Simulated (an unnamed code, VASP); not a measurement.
**EuRe3: VASP beside the unnamed code**

```xyz
4
Lattice="4.1176 0.0000 0.0000 0.0000 4.1176 0.0000 0.0000 0.0000 4.1176" Properties=species:S:1:pos:R:3 pbc="T T T"
Eu    0.0000    0.0000    0.0000
Re    0.0000    2.0588    2.0588
Re    2.0588    2.0588    0.0000
Re    2.0588    0.0000    2.0588
```

Alike in both runs: task single point; functional PBEsol; k mesh 8 × 8 × 8; occupations gaussian, width 0.05 eV; collinear spin.

|  | VASP | unnamed code |
| --- | --- | --- |
| version | VASP 6.6.1 | unnamed code |
| potentials or method | VASP PAW PBE potentials, release 64 (Eu, Re) | scalar-relativistic, plane waves, PAW |
| plane-wave cutoff (eV) | 520 | 420 |
| valence electrons in the cell | 38 | 62 |

|  | VASP | unnamed code | unnamed code less VASP |
| --- | --- | --- | --- |
| pressure (GPa) | -7.7 | -7.8 | -0.09 |
| net moment per atom (μB) | 1.50 | 1.50 | -0.002 |
| size of the moment on the site where the two differ most (μB) | 6.13 | 6.19 | +0.060 |

VASP's potentials were made for PBE, not for PBEsol. Site moments also hang on the region over which each program counts them. VASP's potentials hold 38 valence electrons a cell and the unnamed code's 62, so a difference there can come from the potentials and not from the codes.

Neither program's run includes spin-orbit coupling.
